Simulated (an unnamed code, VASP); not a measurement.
# MnO2: VASP beside the unnamed code

```xyz
3
Lattice="2.8566 0.0000 0.0000 -1.4283 2.4739 0.0000 0.0000 0.0000 4.6014" Properties=species:S:1:pos:R:3 pbc="T T T"
Mn    0.0000    0.0000    2.3007
O     1.4283    0.8246    1.3515
O     0.0000    1.6492    3.2499
```

Alike in both runs: task single point; functional LDA; k mesh 11 × 11 × 6; occupations fermi-dirac, width 0.03 eV; collinear spin.

|  | VASP | unnamed code |
| --- | --- | --- |
| version | VASP 6.6.1 | unnamed code |
| potentials or method | VASP PAW LDA potentials, release 64 (Mn_pv, O), cutoff 520 eV | all-electron LAPW, scalar-relativistic |

|  | VASP | unnamed code | unnamed code less VASP |
| --- | --- | --- | --- |
| pressure (GPa) | -7.9 | -8.6 | -0.69 |
| traceless stress, the component that is largest in VASP (GPa) | 2.16 | 2.48 | +0.317 |
| rms of the force components (eV/Å) | 0.215 | 0.250 | +0.0355 |
| net moment per atom (μB) | 1.00 | 1.00 | 0.000 |
| size of the moment on the site where the two differ most (μB) | 2.78 | 2.70 | -0.086 |

LDA's correlation is that of Perdew and Zunger in VASP and of Perdew and Wang (1992) in the unnamed code. Site moments also hang on the region over which each program counts them. Atom by atom the forces differ by 0.036 eV/Å (rms over components). The unnamed code ran all-electron here, and VASP with PAW potentials.

Time and hardware:

- unnamed code: 21 s of wall time on 2 threads of an Intel Xeon 6975P-C (Granite Rapids), started by `dft run input.yaml --threads 2 --pin off --max-ram 6144MiB --backend cpu --events-out ev --progress --plain --runs-dir out`.

Each run was timed once on a shared host, so it is rough. A time includes anything else that the run computed. The unnamed code was a development build.
